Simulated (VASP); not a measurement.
# TaN (rocksalt type) (Fm-3m) in VASP: a series of runs, part 2 of 2

VASP 6.6.1.

**4. Single point, PBE**

INCAR reads:

```
ALGO     = Normal         # electronic algorithm
EDIFF    = 1E-7           # SCF threshold, eV
ENCUT    = 520            # plane-wave cutoff, eV
GGA      = PE             # functional
ISIF     = 2              # what is computed and relaxed
ISMEAR   = -1             # smearing method
LASPH    = True           # aspherical terms in the spheres
LCHARG   = True           # write CHGCAR
LELF     = True           # ELF
LREAL    = False          # projectors in reciprocal space
LVHAR    = True         
LWAVE    = False          # write WAVECAR
NBANDS   = 24             # bands
NELM     = 100            # most SCF steps
PREC     = Accurate       # precision mode
SIGMA    = 0.08           # smearing width, eV
```

KPOINTS reads:

```
k-points
0
Gamma
  13 13 9
```

POSCAR reads:

```
TaN
1.0
    2.2085726923      2.2085726923      0.0000000000
   -2.2085726923      2.2085726923      0.0000000000
    0.0000000000      0.0000000000      4.4171453846
Ta N
2 2
Direct
    0.0000000000      0.0000000000      0.0000000000
    0.5000000000      0.5000000000      0.5000000000
    0.5000000000      0.5000000000      0.0000000000
    0.0000000000      0.0000000000      0.5000000000
```

Potentials or basis: VASP PAW PBE potentials, release 64 (Ta_pv, N).

Launch:

```bash
$ cat potpaw_PBE.64/Ta_pv/POTCAR potpaw_PBE.64/N/POTCAR > POTCAR
$ mpirun -np 1 vasp_std > vasp.out
```

OUTCAR:

```text
EDIFF = 1E-7
   ENCUT = 520
   GGA = PE
   ISIF = 2
   ISMEAR = -1
   LASPH = True
   LREAL = False
   NELM = 100
   PREC = Accurate

 ion  position               nearest neighbor table
   1  0.000  0.000  0.000-   3 2.21   4 2.21   4 2.21   3 2.21   3 2.21   3 2.21   2 3.12   2 3.12
                             2 3.12   2 3.12   2 3.12   2 3.12   2 3.12   2 3.12
   2  0.500  0.500  0.500-   3 2.21   4 2.21   3 2.21   4 2.21   4 2.21   4 2.21   1 3.12   1 3.12
                             1 3.12   1 3.12   1 3.12   1 3.12   1 3.12   1 3.12
   3  0.500  0.500  0.000-   1 2.21   2 2.21   2 2.21   1 2.21   1 2.21   1 2.21
   4  0.000  0.000  0.500-   1 2.21   2 2.21   1 2.21   2 2.21   2 2.21   2 2.21

  LATTYP: Found a simple tetragonal cell.
 ALAT       =     3.1233934549
 C/A-ratio  =     1.4142135624

  Lattice vectors:

 A1 = (   2.2085726923,   2.2085726923,   0.0000000000)
 A2 = (  -2.2085726923,   2.2085726923,   0.0000000000)
 A3 = (   0.0000000000,   0.0000000000,   4.4171453846)

Analysis of symmetry for initial positions (statically):
[... 192 lines left out ...]

 E-fermi :   9.3928     XC(G=0): -13.3647

 val. band max:        9.3793909594   @ k =   0.1538   0.0000   0.3333
 cond. band min:       9.4000274310   @ k =   0.2308   0.0000   0.3333
 fundamental gap:      0.0206364716
 Fermi energy:         9.3928264515

 k-point     1 :       0.0000    0.0000    0.0000
  band No.  band energies     occupation
      1     -27.0937      2.00000
      2     -26.6775      2.00000
      3     -26.6775      2.00000
      4     -26.4075      2.00000
      5     -26.4075      2.00000
      6     -26.4053      2.00000
[... 637 lines left out ...]
     23      12.8797      0.00000
     24      14.2932      0.00000

 [... further k-points ...]

------------------------ aborting loop because EDIFF is reached ----------------------------------------

  FORCE on cell =-STRESS in cart. coord.  units (eV):
  Direction    XX          YY          ZZ          XY          YZ          ZX
  --------------------------------------------------------------------------------------
  -------------------------------------------------------------------------------------
  Total        0.1139808      0.1139808      0.3768612      0.0000000     -0.0000000      0.0000000
  in kB        4.2378672      4.2378672     14.0118973      0.0000000     -0.0000000      0.0000000
  external PRESSURE =       7.4958772 kB  Pullay stress =       0.0000000 kB

 VOLUME and BASIS-vectors are now :
 -----------------------------------------------------------------------------
  energy-cutoff  :      520.00
  volume of cell :       43.09
      direct lattice vectors                 reciprocal lattice vectors
     2.208572692  2.208572692  0.000000000     0.226390556  0.226390556  0.000000000
    -2.208572692  2.208572692  0.000000000    -0.226390556  0.226390556  0.000000000
     0.000000000  0.000000000  4.417145385     0.000000000  0.000000000  0.226390556

 POSITION                                       TOTAL-FORCE (eV/Angst)
 -----------------------------------------------------------------------------------
      0.00000      0.00000      0.00000         0.000000      0.000000      0.000000
      0.00000      2.20857      2.20857         0.000000      0.000000      0.000000
      0.00000      2.20857      0.00000         0.000000     -0.000000     -0.000000
      0.00000      0.00000      2.20857        -0.000000     -0.000000     -0.000000
 -----------------------------------------------------------------------------------
    total drift:                                0.000000     -0.000000     -0.000000

  FREE ENERGIE OF THE ION-ELECTRON SYSTEM (eV)
  ---------------------------------------------------
  free  energy   TOTEN  =       -43.6790281789 eV

  energy  without entropy=      -43.6490940546  energy(sigma->0) =      -43.66406112
```

OSZICAR:

```text
N       E                     dE             d eps       ncg     rms          rms(c)
DAV:   1     0.268168277212E+03    0.26817E+03   -0.17296E+04  6720   0.141E+03
DAV:   2    -0.359223855552E+02   -0.30409E+03   -0.28991E+03  8008   0.408E+02
DAV:   3    -0.495565428067E+02   -0.13634E+02   -0.13349E+02  8512   0.833E+01
DAV:   4    -0.497274299386E+02   -0.17089E+00   -0.17048E+00  7520   0.956E+00
DAV:   5    -0.497297998160E+02   -0.23699E-02   -0.23688E-02  8848   0.914E-01    0.332E+01
DAV:   6    -0.439036760454E+02    0.58261E+01   -0.23625E+01  7984   0.328E+01    0.141E+01
DAV:   7    -0.437369783319E+02    0.16670E+00   -0.10677E+00  7408   0.731E+00    0.885E+00
DAV:   8    -0.436892226640E+02    0.47756E-01   -0.26220E-01  8304   0.359E+00    0.137E+00
DAV:   9    -0.436792120707E+02    0.10011E-01   -0.31764E-02  8112   0.104E+00    0.221E-01
DAV:  10    -0.436791130678E+02    0.99003E-04   -0.19664E-03  8256   0.407E-01    0.101E-01
DAV:  11    -0.436790283837E+02    0.84684E-04   -0.26849E-04  8280   0.113E-01    0.643E-03
DAV:  12    -0.436790290100E+02   -0.62626E-06   -0.15690E-05  7512   0.278E-02    0.475E-03
DAV:  13    -0.436790282672E+02    0.74277E-06   -0.18687E-07  7096   0.365E-03    0.394E-03
DAV:  14    -0.436790281789E+02    0.88365E-07   -0.69571E-08  4352   0.221E-03
   1 F= -.43679028E+02 E0= -.43664061E+02  d E =-.299341E-01
```

stdout:

```text
POSCAR found type information on POSCAR TaN
 POSCAR found :  2 types and       4 ions
 scaLAPACK will be used
 LDA part: xc-table for (Slater+PW92), standard interpolation
 POSCAR, INCAR and KPOINTS ok, starting setup
 FFT: planning ... GRIDC
 FFT: planning ... GRID_SOFT
 FFT: planning ... GRID
 WAVECAR not read
 entering main loop
```

It took 41 s on 1 thread of Intel Xeon 6975P-C (Granite Rapids), shared host; peak memory 0.24 GiB.

The run converged, but its numbers aren't listed here, since they failed a check.

Caveat: spin-orbit coupling is left out, which moves the levels of the heavy elements.
